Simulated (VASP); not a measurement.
# NbAs (I4_1md) in VASP: further runs

The runs below take NbAs through single point, with PBE, PBEsol.

All numbers are computed with VASP 6.6.1; they aren't measurements. Logs are shortened: lines on timing, memory, paths and dates and some standing lists are left out, and cuts for length are marked.

### Step 1. The cell of the first run

The structure is tetragonal, space group I4_1md (No. 109). The conventional cell has a = 3.452 Å, b = 3.452 Å, c = 11.680 Å, α = 90.00°, β = 90.00°, γ = 90.00°. Within 3.5 Å of Nb (site symmetry 2mm) lie 6 As at 2.60 to 2.63 Å and 8 Nb at 3.39 to 3.45 Å. Within 3.5 Å of As (site symmetry 2mm) lie 6 Nb at 2.60 to 2.63 Å and 8 As at 3.39 to 3.45 Å.

### Step 2. Single point, PBE

File INCAR:

```
PREC = Accurate ; ENCUT = 520
EDIFF = 1E-7 ; ISMEAR = 0
SIGMA = 0.011 ; LREAL = F
LASPH = T ; NELM = 80
ALGO = Normal ; ISIF = 2
LWAVE = F ; LCHARG = F
GGA = PE ; NBANDS = 26
```

File KPOINTS:

```
regular mesh
0
Gamma
  11 11 11
```

File POSCAR:

```
NbAs
1.0
   -1.7258500000      1.7258500000      5.8400000000
    1.7258500000     -1.7258500000      5.8400000000
    1.7258500000      1.7258500000     -5.8400000000
Nb As
2 2
Direct
    0.5000000000      0.0000000000      0.5000000000
    0.7500000000      0.7500000000      0.0000000000
    0.9160000000      0.4160000000      0.5000000000
    0.1660000000      0.1660000000      0.0000000000
```

Potentials or basis: VASP PAW PBE potentials, release 64 (Nb_sv, As).

Launch:

```
cat potpaw_PBE.64/Nb_sv/POTCAR potpaw_PBE.64/As/POTCAR > POTCAR
mpirun -np 1 vasp_std > vasp.out
```

OUTCAR:

```text
PREC = Accurate
   ENCUT = 520
   EDIFF = 1E-7
   ISMEAR = 0
   LREAL = F
   LASPH = T
   NELM = 80
   ISIF = 2
   GGA = PE

 ion  position               nearest neighbor table
   1  0.500  0.000  0.500-   4 2.60   4 2.60   3 2.63   3 2.63   3 2.63   3 2.63
   2  0.750  0.750  0.000-   3 2.60   3 2.60   4 2.63   4 2.63   4 2.63   4 2.63
   3  0.916  0.416  0.500-   2 2.60   2 2.60   1 2.63   1 2.63   1 2.63   1 2.63
   4  0.166  0.166  0.000-   1 2.60   1 2.60   2 2.63   2 2.63   2 2.63   2 2.63

  LATTYP: Found a body centered tetragonal cell.
 ALAT       =     3.4517000000
 C/A-ratio  =     3.3838398470

  Lattice vectors:

 A1 = (  -1.7258500000,   1.7258500000,   5.8400000000)
 A2 = (   1.7258500000,  -1.7258500000,   5.8400000000)
 A3 = (   1.7258500000,   1.7258500000,  -5.8400000000)

Analysis of symmetry for initial positions (statically):
=====================================================================
 Subroutine PRICEL returns:
 Original cell was already a primitive cell.

 Routine SETGRP: Setting up the symmetry group for a
 body centered tetragonal supercell.

 Subroutine GETGRP returns: Found  8 space group operations
 (whereof  4 operations were pure point group operations)
 out of a pool of 16 trial point group operations.

The static configuration has the point symmetry C_2v.
 The point group associated with its full space group is C_4v.

Analysis of symmetry for dynamics (positions and initial velocities):
=====================================================================
 Subroutine PRICEL returns:
 Original cell was already a primitive cell.

 Routine SETGRP: Setting up the symmetry group for a
 body centered tetragonal supercell.

 Subroutine GETGRP returns: Found  8 space group operations
 (whereof  4 operations were pure point group operations)
 out of a pool of 16 trial point group operations.

The dynamic configuration has the point symmetry C_2v.
 The point group associated with its full space group is C_4v.

 Subroutine INISYM returns: Found  8 space group operations
 (whereof  4 operations are pure point group operations),
 and found     1 'primitive' translations

----------------------------------------------------------------------------------------

                                     Primitive cell

  volume of cell :      69.5791

  direct lattice vectors                    reciprocal lattice vectors
    -1.725850000  1.725850000  5.840000000     0.000000000  0.289712316  0.085616438
     1.725850000 -1.725850000  5.840000000     0.289712316  0.000000000  0.085616438
     1.725850000  1.725850000 -5.840000000     0.289712316  0.289712316  0.000000000

  length of vectors
     6.329511549  6.329511549  6.329511549     0.302098329  0.302098329  0.409715086

  position of ions in fractional coordinates (direct lattice)
     0.500000000  0.000000000  0.500000000
     0.750000000  0.750000000  0.000000000
     0.916000000  0.416000000  0.500000000
     0.166000000  0.166000000  0.000000000

  ion indices of the primitive-cell ions
   primitive index   ion index
                 1           1
                 2           2
                 3           3
                 4           4

----------------------------------------------------------------------------------------

 KPOINTS: regular mesh

Automatic generation of k-mesh.
 Grid dimensions read from file:
 generate k-points for:   11   11   11

 Generating k-lattice:

  Cartesian coordinates                     Fractional coordinates (reciprocal lattice)
     0.000000000  0.026337483  0.007783313     0.090909091 -0.000000000  0.000000000
     0.026337483  0.000000000  0.007783313    -0.000000000  0.090909091  0.000000000
     0.026337483  0.026337483  0.000000000     0.000000000  0.000000000  0.090909091

  Length of vectors
     0.027463484  0.027463484  0.037246826

  Shift w.r.t. Gamma in fractional coordinates (k-lattice)
     0.000000000  0.000000000  0.000000000

 Subroutine IBZKPT returns following result:
 ===========================================

 Found    126 irreducible k-points:

 Following reciprocal coordinates:
            Coordinates               Weight
  0.000000  0.000000  0.000000      1.000000
  0.090909 -0.000000  0.000000      8.000000
  0.181818 -0.000000  0.000000      8.000000
  0.272727 -0.000000  0.000000      8.000000
  0.363636 -0.000000  0.000000      8.000000
  0.454545 -0.000000  0.000000      8.000000
[... 16 lines left out ...]
 -0.272727  0.181818 -0.000000     16.000000
 -0.181818  0.181818  0.000000      4.000000
 [... further k-points ...]
   k-points           NKPTS =    126   k-points in BZ     NKDIM =    126   number of bands    NBANDS=     26
   number of dos      NEDOS =    301   number of ions     NIONS =      4
   total plane-waves  NPLWV = 110592
   dimension x,y,z NGX =    48 NGY =   48 NGZ =   48
   dimension x,y,z NGXF=    96 NGYF=   96 NGZF=   96
   ions per type =               2   2
[... 65 lines left out ...]
 Fermi energy:         9.6606888466

 k-point     1 :       0.0000    0.0000    0.0000
  band No.  band energies     occupation
      1     -45.4849      2.00000
      2     -45.4565      2.00000
      3     -21.7054      2.00000
      4     -21.5953      2.00000
      5     -21.5953      2.00000
      6     -21.4357      2.00000
[... 18 lines left out ...]
     25      13.6096      0.00000
     26      13.6097      0.00000

 k-point     2 :       0.0909   -0.0000    0.0000
  band No.  band energies     occupation
      1     -45.4836      2.00000
      2     -45.4560      2.00000
      3     -21.6998      2.00000
      4     -21.6114      2.00000
      5     -21.5938      2.00000
      6     -21.4520      2.00000
[... 18 lines left out ...]
     25      13.6960      0.00000
     26      13.9473      0.00000

 k-point     3 :       0.1818   -0.0000    0.0000
  band No.  band energies     occupation
      1     -45.4798      2.00000
      2     -45.4547      2.00000
      3     -21.6922      2.00000
      4     -21.6465      2.00000
      5     -21.5898      2.00000
      6     -21.4926      2.00000
[... 18 lines left out ...]
     25      13.9832      0.00000
     26      14.7017      0.00000

 k-point     4 :       0.2727   -0.0000    0.0000
  band No.  band energies     occupation
      1     -45.4747      2.00000
      2     -45.4533      2.00000
      3     -21.7297      2.00000
      4     -21.6443      2.00000
      5     -21.5844      2.00000
      6     -21.5409      2.00000
[... 18 lines left out ...]
     25      14.0651      0.00000
     26      15.4246      0.00000

 k-point     5 :       0.3636   -0.0000    0.0000
  band No.  band energies     occupation
      1     -45.4696      2.00000
      2     -45.4522      2.00000
      3     -21.7812      2.00000
      4     -21.6336      2.00000
      5     -21.5795      2.00000
      6     -21.5712      2.00000
[... 18 lines left out ...]
     25      14.0604      0.00000
     26      15.7833      0.00000

 k-point     6 :       0.4545   -0.0000    0.0000
  band No.  band energies     occupation
      1     -45.4664      2.00000
      2     -45.4519      2.00000
      3     -21.8126      2.00000
      4     -21.6429      2.00000
      5     -21.5766      2.00000
      6     -21.5688      2.00000
[... 427 lines left out ...]
 k-point    21 :      -0.4545    0.1818   -0.0000
  band No.  band energies     occupation
      1     -45.4623      2.00000
      2     -45.4491      2.00000
      3     -21.8016      2.00000
      4     -21.6479      2.00000
      5     -21.6197      2.00000
      6     -21.5608      2.00000
[... 18 lines left out ...]
     25      13.8114      0.00000
     26      15.6572      0.00000

 k-point    22 :      -0.3636    0.1818    0.0000
  band No.  band energies     occupation
      1     -45.4661      2.00000
      2     -45.4490      2.00000
      3     -21.7705      2.00000
      4     -21.6506      2.00000
      5     -21.6103      2.00000
      6     -21.5682      2.00000
[... 18 lines left out ...]
     25      13.8917      0.00000
     26      15.6193      0.00000

 k-point    23 :      -0.2727    0.1818   -0.0000
  band No.  band energies     occupation
      1     -45.4710      2.00000
      2     -45.4501      2.00000
      3     -21.7199      2.00000
      4     -21.6598      2.00000
      5     -21.6187      2.00000
      6     -21.5358      2.00000
[... 18 lines left out ...]
     25      13.8578      0.00000
     26      15.2406      0.00000

 k-point    24 :      -0.1818    0.1818    0.0000
  band No.  band energies     occupation
      1     -45.4757      2.00000
      2     -45.4519      2.00000
      3     -21.6857      2.00000
      4     -21.6555      2.00000
      5     -21.6266      2.00000
      6     -21.4924      2.00000
[... 18 lines left out ...]
     25      13.4135      0.00000
     26      14.8838      0.00000

 [... further k-points ...]

------------------------ aborting loop because EDIFF is reached ----------------------------------------

  FORCE on cell =-STRESS in cart. coord.  units (eV):
  Direction    XX          YY          ZZ          XY          YZ          ZX
  --------------------------------------------------------------------------------------
  -------------------------------------------------------------------------------------
  Total        1.3533157      1.3533157      1.5940545      0.0000000      0.0000000      0.0000000
  in kB       31.1623920     31.1623920     36.7058092      0.0000000      0.0000000      0.0000000
  external PRESSURE =      33.0101977 kB  Pullay stress =       0.0000000 kB

 VOLUME and BASIS-vectors are now :
 -----------------------------------------------------------------------------
  energy-cutoff  :      520.00
  volume of cell :       69.58
      direct lattice vectors                 reciprocal lattice vectors
    -1.725850000  1.725850000  5.840000000     0.000000000  0.289712316  0.085616438
     1.725850000 -1.725850000  5.840000000     0.289712316  0.000000000  0.085616438
     1.725850000  1.725850000 -5.840000000     0.289712316  0.289712316  0.000000000

 POSITION                                       TOTAL-FORCE (eV/Angst)
 -----------------------------------------------------------------------------------
      0.00000      1.72585      0.00000         0.000000     -0.000000     -0.303793
      0.00000      0.00000      8.76000        -0.000000      0.000000     -0.303793
      0.00000      1.72585      4.85888         0.000000      0.000000      0.303793
      0.00000      0.00000      1.93888         0.000000      0.000000      0.303793
 -----------------------------------------------------------------------------------
    total drift:                               -0.000000     -0.000000     -0.000045

  FREE ENERGIE OF THE ION-ELECTRON SYSTEM (eV)
  ---------------------------------------------------
  free  energy   TOTEN  =       -32.5072196483 eV

  energy  without entropy=      -32.5071961902  energy(sigma->0) =      -32.50720792
```

Wall time 15 min (1 thread of AMD EPYC 7R43 (Zen 3), shared host); peak memory 0.4 GiB.

What came out:

* Free energy: -32.5072 eV
* Pressure: 3.3 GPa
* Largest force: 0.304 eV/Å
* Band gap on the k mesh: 0.02 eV (least direct gap 0.07 eV)

Forces on the atoms (eV/Å):
```
Nb   0.000  0.000 -0.304
Nb   0.000  0.000 -0.304
As   0.000  0.000  0.304
As   0.000  0.000  0.304
```

Levels at points of the mesh, in eV from the valence-band top:
```
           k point  band 14  band 15  band 16  band 17  band 18  band 19  band 20  band 21  band 22  band 23
(0.00, 0.00, 0.00)    -2.26    -2.04    -1.68    -1.39    -1.39     0.72     1.29     2.40     3.01     3.01
```

Caveat: the cell stands under pressure.

### Step 3. Single point, PBE

This run uses another cell than the first one, of 17.72 Å³/atom.

File INCAR:

```
SYSTEM = NbAs
PREC = Accurate
ENCUT = 520
EDIFF = 1E-6
ISMEAR = -1
SIGMA = 0.05
LREAL = .FALSE.
LASPH = .TRUE.
NELM = 100
ALGO = Normal
ISIF = 2
LWAVE = .FALSE.
LCHARG = .FALSE.
GGA = PE
NBANDS = 26
```

File KPOINTS:

```
regular mesh
0
G
  11 11 11
  0 0 0
```

File POSCAR:

```
NbAs
1.0
   -1.7367136520      1.7367136520      5.8760619713
    1.7367136520     -1.7367136520      5.8760619713
    1.7367136520      1.7367136520     -5.8760619713
Nb As
2 2
Direct
    0.4988980706     -0.0011019294      0.5000000000
    0.7488980706      0.7488980706      0.0000000000
    0.9171019294      0.4171019294      0.5000000000
    0.1671019294      0.1671019294      0.0000000000
```

Potentials or basis: VASP PAW PBE potentials, release 64 (Nb_sv, As).

Launch:

```
cat potpaw_PBE.64/Nb_sv/POTCAR potpaw_PBE.64/As/POTCAR > POTCAR
mpirun -np 1 vasp_std > vasp.out
```

It took 12 min on 1 thread of AMD EPYC 7R43 (Zen 3), shared host; peak memory 0.42 GiB.

Results (log left out):

```
Free energy            : -32.5315 eV
Pressure               : 0.0 GPa
Band gap on the k mesh : 0.04 eV
```

Forces on the atoms (eV/Å):
```
Nb   0.000  0.000 -0.002
Nb   0.000  0.000 -0.002
As   0.000  0.000  0.002
As   0.000  0.000  0.002
```

Levels at points of the mesh, in eV from the valence-band top:
| k point | band 14 | band 15 | band 16 | band 17 | band 18 | band 19 | band 20 | band 21 | band 22 | band 23 |
| --- | --- | --- | --- | --- | --- | --- | --- | --- | --- | --- |
| (0.00, 0.00, 0.00) | -2.16 | -1.99 | -1.63 | -1.35 | -1.35 | 0.69 | 1.24 | 2.40 | 2.92 | 2.92 |

A k mesh can miss the band edges.

### Step 4. Single point, PBEsol (17.39 Å³/atom)

File INCAR:

```
ALGO = Normal ; EDIFF = 1E-6
ENCUT = 520 ; GGA = PS
ISIF = 2 ; ISMEAR = -1
LASPH = True ; LCHARG = False
LREAL = False ; LWAVE = False
NBANDS = 26 ; NELM = 100
PREC = Accurate ; SIGMA = 0.05
```

File KPOINTS:

```
k-points
0
Gamma
  11 11 11
```

File POSCAR:

```
NbAs
1.0
   -1.7258500000      1.7258500000      5.8400000000
    1.7258500000     -1.7258500000      5.8400000000
    1.7258500000      1.7258500000     -5.8400000000
Nb As
2 2
Direct
    0.5000000000      0.0000000000      0.5000000000
    0.7500000000      0.7500000000      0.0000000000
    0.9160000000      0.4160000000      0.5000000000
    0.1660000000      0.1660000000      0.0000000000
```

Launch:

```
cat potpaw_PBE.64/Nb_sv/POTCAR potpaw_PBE.64/As/POTCAR > POTCAR
mpirun -np 1 vasp_std > vasp.out
```

Wall time 3.2 min (1 thread of Intel Xeon 6975P-C (Granite Rapids), shared host); peak memory 0.45 GiB.

Results (log left out):

```yaml
Free_energy: -35.1098 eV
Pressure: -2.2 GPa
Largest_force: 0.290 eV/Å
Band_gap_on_the_k_mesh: 0.02 eV (least direct gap 0.07 eV)
```

Forces on the atoms (eV/Å):
```
Nb   0.000  0.000 -0.290
Nb   0.000  0.000 -0.290
As   0.000  0.000  0.290
As   0.000  0.000  0.290
```

Stress tensor (GPa, compression positive):
```
-2.52  0.00  0.00
 0.00 -2.52  0.00
 0.00  0.00 -1.55
```

Levels at points of the mesh, in eV from the valence-band top:
| k point | band 16 | band 17 | band 18 | band 19 | band 20 | band 21 |
| --- | --- | --- | --- | --- | --- | --- |
| (0.00, 0.00, 0.00) | -1.69 | -1.38 | -1.38 | 0.72 | 1.30 | 2.41 |

Caveat: the smearing spreads over this small gap; the PAW data sets were made with another functional, which shifts forces and pressure a little.

### Step 5. Single point, PBEsol (17.74 Å³/atom)

This run uses another cell than the first one, of 17.74 Å³/atom.

File INCAR:

```
PREC = Accurate
ENCUT = 520
EDIFF = 1E-6
ISMEAR = -1
SIGMA = 0.05
LREAL = F
LASPH = T
NELM = 60
ALGO = Normal
ISIF = 2
LWAVE = F
LCHARG = F
GGA = PS
NBANDS = 26
```

File KPOINTS:

```
Automatic mesh
0
Gamma
  11 11 11
```

File POSCAR:

```
NbAs
1.0
   -1.7372798033      1.7372798033      5.8786766238
    1.7372798033     -1.7372798033      5.8786766238
    1.7372798033      1.7372798033     -5.8786766238
Nb As
2 2
Direct
    0.5000000000      0.0000000000      0.5000000000
    0.7500000000      0.7500000000      0.0000000000
    0.9160000000      0.4160000000      0.5000000000
    0.1660000000      0.1660000000      0.0000000000
```

Launch:

```
cat potpaw_PBE.64/Nb_sv/POTCAR potpaw_PBE.64/As/POTCAR > POTCAR
mpirun -np 1 vasp_std > vasp.out
```

It took 3.2 min on 1 thread of Intel Xeon 6975P-C (Granite Rapids), shared host; peak memory 0.45 GiB.

It converged, with:

```
Free energy            : -35.0771 eV
Pressure               : -5.4 GPa
Largest force          : 0.265 eV/Å
Band gap on the k mesh : 0.02 eV (least direct gap 0.06 eV)
```

Forces in eV/Å, atoms in the order of the input:
```
Nb   0.000  0.000 -0.265
Nb   0.000  0.000 -0.265
As   0.000  0.000  0.265
As   0.000  0.000  0.265
```

Stress tensor (GPa, compression positive):
```
-5.85  0.00  0.00
 0.00 -5.85  0.00
 0.00  0.00 -4.52
```

Levels at points of the mesh, in eV from the valence-band top:
| k point | band 14 | band 15 | band 16 | band 17 | band 18 | band 19 | band 20 | band 21 | band 22 | band 23 |
| --- | --- | --- | --- | --- | --- | --- | --- | --- | --- | --- |
| (0.00, 0.00, 0.00) | -2.23 | -2.00 | -1.64 | -1.37 | -1.37 | 0.70 | 1.26 | 2.34 | 2.93 | 2.93 |

Caveat: the cell stands under tension; the smearing spreads over this small gap; the PAW data sets were made with another functional, which shifts forces and pressure a little. A k mesh can miss the band edges.

### Step 6. Single point, PBEsol (18.09 Å³/atom)

This run uses another cell than the first one, of 18.09 Å³/atom.

File INCAR:

```
SYSTEM = NbAs
PREC = Accurate
ENCUT = 520
EDIFF = 1E-6
ISMEAR = -1
SIGMA = 0.05
LREAL = .False.
LASPH = .True.
NELM = 60
ALGO = Normal
ISIF = 2
LWAVE = .False.
LCHARG = .True.
GGA = PS
LELF = .True.
LVHAR = .True.
NBANDS = 26
```

File KPOINTS:

```
regular mesh
0
Gamma
  11 11 11
  0 0 0
```

File POSCAR:

```
NbAs
1.0
   -1.7485611571      1.7485611571      5.9168509183
    1.7485611571     -1.7485611571      5.9168509183
    1.7485611571      1.7485611571     -5.9168509183
Nb As
2 2
Direct
    0.5000000000      0.0000000000      0.5000000000
    0.7500000000      0.7500000000      0.0000000000
    0.9160000000      0.4160000000      0.5000000000
    0.1660000000      0.1660000000      0.0000000000
```

Potentials or basis: VASP PAW PBE potentials, release 64 (Nb_sv, As).

Launch:

```
cat potpaw_PBE.64/Nb_sv/POTCAR potpaw_PBE.64/As/POTCAR > POTCAR
mpirun -np 1 vasp_std > vasp.out
```

Wall time 3.3 min (1 thread of Intel Xeon 6975P-C (Granite Rapids), shared host); peak memory 0.46 GiB.

The run converged. Its results:

* Free energy: -35.0181 eV
* Pressure: -8.3 GPa
* Largest force: 0.243 eV/Å
* Band gap on the k mesh: 0.02 eV (least direct gap 0.05 eV)

Forces on the atoms (eV/Å):
```
Nb   0.000  0.000 -0.243
Nb   0.000  0.000 -0.243
As   0.000  0.000  0.243
As   0.000  0.000  0.243
```

Stress tensor (GPa, compression positive):
```
-8.83  0.00  0.00
 0.00 -8.83  0.00
 0.00  0.00 -7.18
```

Levels at points of the mesh, in eV from the valence-band top:
```tsv
k point	band 14	band 15	band 16	band 17	band 18	band 19	band 20	band 21	band 22	band 23
(0.00, 0.00, 0.00)	-2.20	-1.95	-1.60	-1.36	-1.36	0.67	1.22	2.28	2.85	2.85
```

Caveat: the cell stands under tension; the smearing spreads over this small gap; the PAW data sets were made with another functional, which shifts forces and pressure a little. A k mesh can miss the band edges.

### Step 7. The runs side by side

```csv
level,cell,smearing,gap on the mesh (eV),pressure (GPa),largest force (eV/Å)
PBE,"a = 6.330 Å, angles 148.4, 148.4, 45.4°, 4 atoms, atomic positions A",gaussian 0.011 eV,0.02,3.3,0.30
PBE,"a = 6.369 Å, angles 148.4, 148.4, 45.4°, 4 atoms, atomic positions B",fermi-dirac 0.05 eV,0.04,0.0,-
PBEsol,"a = 6.330 Å, angles 148.4, 148.4, 45.4°, 4 atoms, atomic positions A",fermi-dirac 0.05 eV,0.02,-2.2,0.29
PBEsol,"a = 6.371 Å, angles 148.4, 148.4, 45.4°, 4 atoms, atomic positions A",fermi-dirac 0.05 eV,0.02,-5.4,0.27
PBEsol,"a = 6.413 Å, angles 148.4, 148.4, 45.4°, 4 atoms, atomic positions A",fermi-dirac 0.05 eV,0.02,-8.3,0.24
```

Alike in all rows: task single point; potentials or basis VASP PAW PBE potentials, release 64 (Nb_sv, As); no spin polarisation; k mesh 11 × 11 × 11; cutoff (eV) 520.

Caveats: the smearing spreads over this small gap (at least some runs); the PAW data sets were made with another functional, which shifts forces and pressure a little (at least some runs); the cell stands under tension (at least some runs); the cell stands under pressure (at least some runs).

Absolute energies hang on the potentials; compare differences alone.
